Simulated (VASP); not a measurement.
Crystal: Zr3W.

```
CELL_PARAMETERS angstrom
-2.58726 2.58726 2.58726
2.58726 -2.58726 2.58726
2.58726 2.58726 -2.58726
ATOMIC_POSITIONS crystal
Zr 0.00000 0.50000 0.50000
Zr 0.50000 0.00000 0.50000
Zr 0.50000 0.50000 0.00000
W 0.00000 0.00000 0.00000
```

The cell was generated, and may not be a known phase.

* Program: VASP 6.6.1
* Task: relaxation of cell and atoms
* Functional: PBE
* Potentials or basis: VASP PAW PBE potentials, release 64 (Zr_sv, W_sv)
* Cutoff: 500 eV
* k mesh: 5 × 5 × 5
* Occupations: gaussian, width 0.2 eV
* Spin: no spin polarisation

At the start: pressure 44.0 GPa; volume 17.32 Å³/atom.

**Question.** Where does the relaxation end?

**Answer.** Over 4 steps the energy falls by 605.3 meV/atom and the volume is 22.87 Å³/atom (+32.1 %); space group Im-3m (No. 229, to 0.1 Å) before and after.

The path:
```csv
step,energy change (eV),largest force (eV/Å),pressure (GPa),volume (Å³)
1,0.0000,0.0000,44.01,69.28
2,0.2842,0.0000,-17.42,128.75
3,-2.4130,0.0000,-1.66,92.73
4,-2.4210,0.0000,-0.42,91.50
```

Final structure:
```
Zr W
1.0
    -2.83868    2.83868    2.83868
     2.83868   -2.83868    2.83868
     2.83868    2.83868   -2.83868
Zr W
3 1
Direct
  0.00000 0.50000 0.50000
  0.50000 0.00000 0.50000
  0.50000 0.50000 0.00000
  0.00000 0.00000 0.00000
```

Caveat: the volume moved by over 15 % at a fixed basis, so the end points are rough.

The PBE cell relaxation behind this (4 atoms in its input) took 3.5 min (wall time) on one MPI rank of Intel Xeon 8481C. The command was `mpirun -np 1 vasp_std > vasp.out`. The host was shared with other jobs, which can slow a run.
